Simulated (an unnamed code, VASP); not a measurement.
## One calculation of YN, two programs

```
Y N
1.0
     4.90578   -4.90578    4.90578
    -4.90578    4.90578    4.90578
    -4.90578   -4.90578   -4.90578
Y N
16 16
Direct
  0.25000 0.75000 0.00000
  0.50000 0.75000 0.75000
  0.75000 0.75000 0.50000
  0.00000 0.00000 0.00000
  0.25000 0.00000 0.75000
  0.00000 0.75000 0.25000
  0.75000 0.25000 0.00000
  0.50000 0.00000 0.50000
  0.75000 0.00000 0.25000
  0.00000 0.25000 0.75000
  0.50000 0.50000 0.00000
  0.25000 0.25000 0.50000
  0.75000 0.50000 0.75000
  0.50000 0.25000 0.25000
  0.00000 0.50000 0.50000
  0.25000 0.50000 0.25000
  0.25000 0.00000 0.25000
  0.50000 0.00000 0.00000
  0.75000 0.00000 0.75000
  0.00000 0.25000 0.25000
  0.25000 0.25000 0.00000
  0.00000 0.00000 0.50000
  0.75000 0.50000 0.25000
  0.50000 0.25000 0.75000
  0.75000 0.25000 0.50000
  0.00000 0.50000 0.00000
  0.50000 0.75000 0.25000
  0.25000 0.50000 0.75000
  0.75000 0.75000 0.00000
  0.50000 0.50000 0.50000
  0.00000 0.75000 0.75000
  0.25000 0.75000 0.50000
```

Alike in both runs: task single point; functional PBE; k mesh 3 × 3 × 3; occupations gaussian, width 0.05 eV; no spin polarisation.

|  | VASP | unnamed code |
| --- | --- | --- |
| version | VASP 6.6.1 | unnamed code |
| potentials or method | VASP PAW PBE potentials, release 64 (Y_sv, N) | scalar-relativistic, plane waves, PAW |
| plane-wave cutoff (eV) | 600 | 420 |
| valence electrons in the cell | 256 | 256 |

The unnamed code gave:

- gap on the k mesh at the Fermi level (eV): 0.21
- least direct gap on the mesh (eV): 0.21
- pressure (GPa): 0.0

Task: Estimate VASP's values.

Result: gap on the k mesh at the Fermi level (eV): 0.21; least direct gap on the mesh (eV): 0.21; pressure (GPa): -0.2.

The functional is the same, so the differences come from potentials, cutoffs and numerics.

Run times:

- unnamed code: 2.3 s of wall time on 8 threads of an Arm Neoverse V1, started by `dft run input.yaml --threads 8 --pin off --max-ram 14336MiB --backend cpu --events-out ev --progress --plain --runs-dir out`.

Each run was timed once on a host shared with other jobs, which can slow it. A run may also have computed things that aren't shown. The unnamed code was a development build.
